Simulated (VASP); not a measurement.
# BN: vibrations by perturbation theory with LDA

Crystal: BN.

```xyz
4
Lattice="2.4889 0.0000 0.0000 -1.2445 2.1555 0.0000 0.0000 0.0000 6.4945" Properties=species:S:1:pos:R:3 pbc="T T T"
B     0.0000    1.4370    1.6236
B     1.2445    0.7185    4.8709
N     0.0000    1.4370    4.8709
N     1.2445    0.7185    1.6236
```

```yaml
Program: VASP 6.6.1
Task: vibrations by perturbation theory
Functional: LDA
Potentials_or_basis: VASP PAW LDA potentials, release 64 (B, N)
Cutoff: 520 eV
k_mesh: 8 × 8 × 4
Occupations: gaussian, width 0.01 eV
Spin: no spin polarisation
Dipole_correction: no
Further_INCAR_settings: ALGO = Normal; EDIFF = 1e-08; IBRION = 8; NSW = 1
```

```
Highest phonon frequency at Γ, LO-TO splitting left out : 1383 cm⁻¹
```

Phonon frequencies in cm⁻¹ (negative: imaginary):
| q point | frequencies |
| --- | --- |
| (0.000, 0.000, 0.000) | 0 0 0 48 48 110 751 811 1383 1383 1383 1383 |

Wall time 84 s on 1 thread of AMD EPYC 9R45 96-Core Processor (Zen 5) (shared host), peak memory 0.2 GiB.

Caveat: the k points lie up to 0.36 Å⁻¹ apart.
